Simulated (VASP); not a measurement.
# TiGe4W (P-6m2) in VASP: single point with PBE

Aim: the single point of TiGe4W with PBE.

Everything below comes from runs of VASP 6.6.1. Logs are shortened: lines on timing, memory, paths and dates and some standing lists are left out, and cuts for length are marked.

**1. The cell of the first run**

Symmetry: P-6m2, No. 187, hexagonal system. The conventional cell has a = 5.208 Å, b = 5.208 Å, c = 4.630 Å, α = 90.00°, β = 90.00°, γ = 120.00°. Within 4.0 Å of Ti (site symmetry -6m2) lie 15 Ge at 3.01 to 3.48 Å and 3 W at 3.01 Å. Ge (site symmetry -6m2) has 6 Ge at 2.76 Å and 3 W at 3.01 Å and 3 Ti at 3.01 Å within 3.6 Å. Ge (site symmetry mm2) has 6 Ge at 2.60 to 2.76 Å and 2 W at 2.76 Å and 4 Ti at 3.48 Å within 3.5 Å. W (site symmetry -6m2) has 9 Ge at 2.76 to 3.01 Å and 3 Ti at 3.01 Å within 3.6 Å.

The cell was generated, and may not be a known phase.

**2. Single point, PBE**

INCAR

```
SYSTEM = TiGe4W
PREC = Accurate ; ENCUT = 500
EDIFF = 1E-6 ; ISMEAR = 0
SIGMA = 0.2 ; LREAL = .False.
LASPH = .True. ; NELM = 120
ALGO = Normal ; ISIF = 2
LWAVE = .False. ; LCHARG = .False.
GGA = PE ; NBANDS = 50
GGA_COMPAT = .False.
```

KPOINTS

```
regular mesh
0
Gamma
  4 4 4
  0 0 0
```

POSCAR

```
TiGe4W
1.0
    5.2075225537      0.0000000028      0.0000000000
   -2.6037612793      4.5098468209      0.0000000000
    0.0000000000      0.0000000000      4.6299501017
Ti Ge W
1 4 1
Direct
    0.0000000000      0.0000000000      0.0000000000
    0.6666666667      0.3333333333      0.0000000000
    0.4995471842      0.9990943684      0.5000000000
    0.0009056316      0.5004528158      0.5000000000
    0.4995471842      0.5004528158      0.5000000000
    0.3333333333      0.6666666667      0.0000000000
```

Potentials or basis: VASP PAW PBE potentials, release 64 (Ti_sv, Ge_d, W_sv).

Started as:

```
$ cat potpaw_PBE.64/Ti_sv/POTCAR potpaw_PBE.64/Ge_d/POTCAR potpaw_PBE.64/W_sv/POTCAR > POTCAR
$ mpirun -np 1 vasp_std > vasp.out
```

OUTCAR:

```text
SYSTEM = TiGe4W
   PREC = Accurate
   ENCUT = 500
   EDIFF = 1E-6
   ISMEAR = 0
   LREAL = .False.
   LASPH = .True.
   NELM = 120
   ISIF = 2
   GGA = PE

 ion  position               nearest neighbor table
   1  0.000  0.000  0.000-   6 3.01   6 3.01   6 3.01
   2  0.667  0.333  0.000-   4 2.76   4 2.76   3 2.76   3 2.76   5 2.76   5 2.76   6 3.01   6 3.01
                             6 3.01
   3  0.500  0.999  0.500-   4 2.60   5 2.60   4 2.61   5 2.61   6 2.76   6 2.76   2 2.76   2 2.76

   4  0.001  0.500  0.500-   5 2.60   3 2.60   5 2.61   3 2.61   6 2.76   6 2.76   2 2.76   2 2.76

   5  0.500  0.500  0.500-   4 2.60   3 2.60   4 2.61   3 2.61   6 2.76   6 2.76   2 2.76   2 2.76

   6  0.333  0.667  0.000-   4 2.76   4 2.76   3 2.76   3 2.76   5 2.76   5 2.76   2 3.01   1 3.01
                             2 3.01   1 3.01   1 3.01   2 3.01

  LATTYP: Found a hexagonal cell.
 ALAT       =     5.2075225537
 C/A-ratio  =     0.8890888237

  Lattice vectors:

 A1 = (   5.2075225537,   0.0000000028,   0.0000000000)
 A2 = (  -2.6037612793,   4.5098468209,   0.0000000000)
 A3 = (   0.0000000000,   0.0000000000,   4.6299501017)

Analysis of symmetry for initial positions (statically):
=====================================================================
 Subroutine PRICEL returns:
 Original cell was already a primitive cell.

 Routine SETGRP: Setting up the symmetry group for a
 hexagonal supercell.

 Subroutine GETGRP returns: Found 12 space group operations
 (whereof 12 operations were pure point group operations)
 out of a pool of 24 trial point group operations.

The static configuration has the point symmetry D_3h.

Analysis of symmetry for dynamics (positions and initial velocities):
=====================================================================
 Subroutine PRICEL returns:
 Original cell was already a primitive cell.

 Routine SETGRP: Setting up the symmetry group for a
 hexagonal supercell.

 Subroutine GETGRP returns: Found 12 space group operations
 (whereof 12 operations were pure point group operations)
 out of a pool of 24 trial point group operations.

The dynamic configuration has the point symmetry D_3h.

 Subroutine INISYM returns: Found 12 space group operations
 (whereof 12 operations are pure point group operations),
 and found     1 'primitive' translations

----------------------------------------------------------------------------------------

                                     Primitive cell

  volume of cell :     108.7350

  direct lattice vectors                    reciprocal lattice vectors
     5.207522554  0.000000003  0.000000000     0.192029893  0.110868511  0.000000000
    -2.603761279  4.509846821  0.000000000    -0.000000000  0.221737021  0.000000000
     0.000000000  0.000000000  4.629950102     0.000000000  0.000000000  0.215985049

  length of vectors
     5.207522554  5.207522554  4.629950102     0.221737021  0.221737021  0.215985049

  position of ions in fractional coordinates (direct lattice)
     0.000000000  0.000000000  0.000000000
     0.666666667  0.333333333  0.000000000
     0.499547184  0.999094368  0.500000000
     0.000905632  0.500452816  0.500000000
     0.499547184  0.500452816  0.500000000
     0.333333333  0.666666667  0.000000000

  ion indices of the primitive-cell ions
   primitive index   ion index
                 1           1
                 2           2
                 3           3
                 4           4
                 5           5
                 6           6

----------------------------------------------------------------------------------------

 KPOINTS: regular mesh

Automatic generation of k-mesh.
 Grid dimensions read from file:
 generate k-points for:    4    4    4

 Generating k-lattice:

  Cartesian coordinates                     Fractional coordinates (reciprocal lattice)
     0.048007473  0.027717128  0.000000000     0.250000000  0.000000000  0.000000000
    -0.000000000  0.055434255  0.000000000     0.000000000  0.250000000  0.000000000
     0.000000000  0.000000000  0.053996262     0.000000000  0.000000000  0.250000000

  Length of vectors
     0.055434255  0.055434255  0.053996262

  Shift w.r.t. Gamma in fractional coordinates (k-lattice)
     0.000000000  0.000000000  0.000000000

 Subroutine IBZKPT returns following result:
 ===========================================

 Found     12 irreducible k-points:

 Following reciprocal coordinates:
            Coordinates               Weight
  0.000000  0.000000  0.000000      1.000000
  0.250000 -0.000000  0.000000      6.000000
  0.500000 -0.000000  0.000000      3.000000
  0.250000  0.250000  0.000000      6.000000
  0.000000  0.000000  0.250000      2.000000
  0.250000 -0.000000  0.250000     12.000000
  0.500000 -0.000000  0.250000      6.000000
  0.250000  0.250000  0.250000     12.000000
  0.000000  0.000000  0.500000      1.000000
  0.250000 -0.000000  0.500000      6.000000
  0.500000 -0.000000  0.500000      3.000000
  0.250000  0.250000  0.500000      6.000000
   k-points           NKPTS =     12   k-points in BZ     NKDIM =     12   number of bands    NBANDS=     50
   number of dos      NEDOS =    301   number of ions     NIONS =      6
   total plane-waves  NPLWV =  57600
   dimension x,y,z NGX =    40 NGY =   40 NGZ =   36
   dimension x,y,z NGXF=    80 NGYF=   80 NGZF=   72
   ions per type =               1   4   1
   NGX,Y,Z   is equivalent  to a cutoff of  12.77, 12.77, 12.93 a.u.
   NGXF,Y,Z  is equivalent  to a cutoff of  25.54, 25.54, 25.85 a.u.
 SYSTEM =  TiGe4W
   PREC   = accura    normal or accurate (medium, high low for compatibility)
   ISTART =      0    job   : 0-new  1-cont  2-samecut
   ICHARG =      2    charge: 1-file 2-atom 10-const
   ISPIN  =      1    spin polarized calculation?
   LNONCOLLINEAR =      F non collinear calculations
   LSORBIT =      F    spin-orbit coupling
   LASPH  =      T    aspherical Exc in radial PAW
   ENCUT  =  500.0 eV  36.75 Ry    6.06 a.u.   9.49  9.49  8.44*2*pi/ulx,y,z
   NELM   =    120;   NELMIN=  2; NELMDL= -5     # of ELM steps
   EDIFF  = 0.1E-05   stopping-criterion for ELM
   LREAL  =      F    real-space projection
   EDIFFG = 0.1E-04   stopping-criterion for IOM
   NSW    =      0    number of steps for IOM
   IBRION =     -1    ionic relax: 0-MD 1-quasi-New 2-CG
   NFREE  =      0    steps in history (QN), initial steepest desc. (CG)
   ISIF   =      2    stress and relaxation
   ISYM   =      2    0-nonsym 1-usesym 2-fastsym
   POTIM  = 0.5000    time-step for ionic-motion
   TEBEG  =    0.0;   TEEND  =   0.0 temperature during run
   PSTRESS=    0.0 pullay stress
   NELECT =      82.0000    total number of electrons
   NUPDOWN=      -1.0000    fix difference up-down
   EMIN   =  10.00;   EMAX   =-10.00  energy-range for DOS
   EFERMI =   0.00;   METHOD = LEGACY
   ISMEAR =     0;   SIGMA  =   0.20  broadening in eV -4-tet -1-fermi 0-gaus
   EFERMI_NEDOS =   21; number of points for ismear=-14 and -15
   IALGO  =     38    algorithm
   IMIX   =      4    mixing-type and parameters
     AMIX     =   0.40;   BMIX     =  1.00
     AMIX_MAG =   1.60;   BMIX_MAG =  1.00
  volume/ion in A,a.u.               =      18.12       122.30
  Fermi-wavevector in a.u.,A,eV,Ry     =   1.490126  2.815930 30.211408  2.220476
  Thomas-Fermi vector in A             =   2.602948
   LORBIT       =      0    0 simple, 1 ext, 2 COOP (PROOUT), +10 PAW based schemes
   GGA     = PE    functional components
   LHFCALC =     F    Hartree Fock is set to
   AEXX    =    0.0000 exact exchange contribution
   IVDW    =     0    specifies the selected vdW correction
   LEPSILON=     F    determine dielectric tensor
   LRPA    =     F    only Hartree local field effects (RPA)
 non-spin polarized calculation
 Gauss-broadening in eV      SIGMA  =   0.20
  energy-cutoff  :      500.00
  volume of cell :      108.73
 maximum number of plane-waves:      2801
 NGX is ok and might be reduce to    40

 number of electron      82.0000023 magnetization

 Free energy of the ion-electron system (eV)
  ---------------------------------------------------
  ext. energy  EPLUGINS =         0.00000000
  ---------------------------------------------------
  free energy    TOTEN  =       -35.82318685 eV

  energy without entropy =      -35.72391288  energy(sigma->0) =      -35.77354987

 E-fermi :   7.9778     XC(G=0): -11.5893

 val. band max:        7.9383298310   @ k =   0.2500   0.2500   0.5000
 cond. band min:       7.9808683680   @ k =   0.0000   0.0000   0.0000
 fundamental gap:      0.0425385370
 Fermi energy:         7.9777719552

 k-point     1 :       0.0000    0.0000    0.0000
  band No.  band energies     occupation
      1     -66.0557      2.00000
      2     -49.7267      2.00000
      3     -30.4042      2.00000
      4     -30.1986      2.00000
      5     -30.1986      2.00000
      6     -26.2175      2.00000
[... 42 lines left out ...]
     49      12.2331      0.00000
     50      12.2863      0.00000

 k-point     2 :       0.2500   -0.0000    0.0000
  band No.  band energies     occupation
      1     -66.0557      2.00000
      2     -49.7267      2.00000
      3     -30.4041      2.00000
      4     -30.1989      2.00000
      5     -30.1981      2.00000
      6     -26.2176      2.00000
[... 42 lines left out ...]
     49      10.5460      0.00000
     50      11.7351      0.00000

 k-point     3 :       0.5000   -0.0000    0.0000
  band No.  band energies     occupation
      1     -66.0557      2.00000
      2     -49.7267      2.00000
      3     -30.4040      2.00000
      4     -30.1993      2.00000
      5     -30.1976      2.00000
      6     -26.2177      2.00000
[... 42 lines left out ...]
     49      10.7769      0.00000
     50      11.0858      0.00000

 k-point     4 :       0.2500    0.2500    0.0000
  band No.  band energies     occupation
      1     -66.0557      2.00000
      2     -49.7267      2.00000
      3     -30.4040      2.00000
      4     -30.1997      2.00000
      5     -30.1971      2.00000
      6     -26.2177      2.00000
[... 42 lines left out ...]
     49      10.7643      0.00000
     50      11.1660      0.00000

 k-point     5 :       0.0000    0.0000    0.2500
  band No.  band energies     occupation
      1     -66.0557      2.00000
      2     -49.7266      2.00000
      3     -30.4061      2.00000
      4     -30.1984      2.00000
      5     -30.1984      2.00000
      6     -26.2183      2.00000
[... 42 lines left out ...]
     49      11.4842      0.00000
     50      11.4842      0.00000

 k-point     6 :       0.2500   -0.0000    0.2500
  band No.  band energies     occupation
      1     -66.0557      2.00000
      2     -49.7266      2.00000
      3     -30.4061      2.00000
      4     -30.1987      2.00000
      5     -30.1978      2.00000
      6     -26.2184      2.00000
[... 42 lines left out ...]
     49      10.4317      0.00000
     50      11.7932      0.00000

 k-point     7 :       0.5000   -0.0000    0.2500
  band No.  band energies     occupation
      1     -66.0557      2.00000
      2     -49.7267      2.00000
      3     -30.4060      2.00000
      4     -30.1990      2.00000
      5     -30.1973      2.00000
      6     -26.2184      2.00000
[... 42 lines left out ...]
     49      10.4703      0.00000
     50      10.9364      0.00000

 k-point     8 :       0.2500    0.2500    0.2500
  band No.  band energies     occupation
      1     -66.0557      2.00000
      2     -49.7267      2.00000
      3     -30.4060      2.00000
      4     -30.1995      2.00000
      5     -30.1969      2.00000
      6     -26.2184      2.00000
[... 42 lines left out ...]
     49      10.3573      0.00000
     50      11.7522      0.00000

 k-point     9 :       0.0000    0.0000    0.5000
  band No.  band energies     occupation
      1     -66.0557      2.00000
      2     -49.7266      2.00000
      3     -30.4081      2.00000
      4     -30.1981      2.00000
      5     -30.1981      2.00000
      6     -26.2191      2.00000
[... 42 lines left out ...]
     49       9.9044      0.00000
     50      11.3839      0.00000

 k-point    10 :       0.2500   -0.0000    0.5000
  band No.  band energies     occupation
      1     -66.0557      2.00000
      2     -49.7266      2.00000
      3     -30.4080      2.00000
      4     -30.1984      2.00000
      5     -30.1976      2.00000
      6     -26.2191      2.00000
[... 42 lines left out ...]
     49      11.5892      0.00000
     50      11.8948      0.00000

 k-point    11 :       0.5000   -0.0000    0.5000
  band No.  band energies     occupation
      1     -66.0557      2.00000
      2     -49.7266      2.00000
      3     -30.4080      2.00000
      4     -30.1988      2.00000
      5     -30.1971      2.00000
      6     -26.2192      2.00000
[... 42 lines left out ...]
     49      10.3648      0.00000
     50      11.1822      0.00000

 k-point    12 :       0.2500    0.2500    0.5000
  band No.  band energies     occupation
      1     -66.0557      2.00000
      2     -49.7267      2.00000
      3     -30.4080      2.00000
      4     -30.1992      2.00000
      5     -30.1966      2.00000
      6     -26.2192      2.00000
[... 42 lines left out ...]
     49      10.7689      0.00000
     50      12.1401      0.00000

------------------------ aborting loop because EDIFF is reached ----------------------------------------

  FORCE on cell =-STRESS in cart. coord.  units (eV):
  Direction    XX          YY          ZZ          XY          YZ          ZX
  --------------------------------------------------------------------------------------
  -------------------------------------------------------------------------------------
  Total       -0.0591819     -0.0591819     -0.0619283      0.0000000      0.0000000      0.0000000
  in kB       -0.8720274     -0.8720274     -0.9124951      0.0000000      0.0000000      0.0000000
  external PRESSURE =      -0.8855166 kB  Pullay stress =       0.0000000 kB

 VOLUME and BASIS-vectors are now :
 -----------------------------------------------------------------------------
  energy-cutoff  :      500.00
  volume of cell :      108.73
      direct lattice vectors                 reciprocal lattice vectors
     5.207522554  0.000000003  0.000000000     0.192029893  0.110868511  0.000000000
    -2.603761279  4.509846821  0.000000000    -0.000000000  0.221737021  0.000000000
     0.000000000  0.000000000  4.629950102     0.000000000  0.000000000  0.215985049

 POSITION                                       TOTAL-FORCE (eV/Angst)
 -----------------------------------------------------------------------------------
      0.00000      0.00000      0.00000         0.000000      0.000000     -0.000000
      2.60376      1.50328      0.00000         0.000000      0.000000     -0.000000
     -0.00000      4.50576      2.31498        -0.000000      0.031312      0.000000
     -1.29834      2.25697      2.31498        -0.027117     -0.015656      0.000000
      1.29834      2.25697      2.31498         0.027117     -0.015656      0.000000
     -0.00000      3.00656      0.00000         0.000000      0.000000     -0.000000
 -----------------------------------------------------------------------------------
    total drift:                               -0.000000      0.000000     -0.000000

  FREE ENERGIE OF THE ION-ELECTRON SYSTEM (eV)
  ---------------------------------------------------
  free  energy   TOTEN  =       -35.8231868539 eV

  energy  without entropy=      -35.7239128820  energy(sigma->0) =      -35.77354987
```

Run time: 1.9 min. Hardware: 1 thread of Intel Xeon (Emerald Rapids), shared host; peak memory 0.26 GiB.

Results:

* Free energy: -35.8232 eV
* Pressure: -0.1 GPa
* Largest force: 0.031 eV/Å
* Band gap on the k mesh: zero (bands 41 and 42 overlap by 0.59 eV)

Forces in eV/Å, atoms in the order of the input:
```
Ti   0.000  0.000  0.000
Ge   0.000  0.000  0.000
Ge   0.000  0.031  0.000
Ge  -0.027 -0.016  0.000
Ge   0.027 -0.016  0.000
W    0.000  0.000  0.000
```

Caveat: spin-orbit coupling is left out, which moves the levels of the heavy elements.

The gap in the log of VASP goes by the Fermi energy; the results here count the filled bands.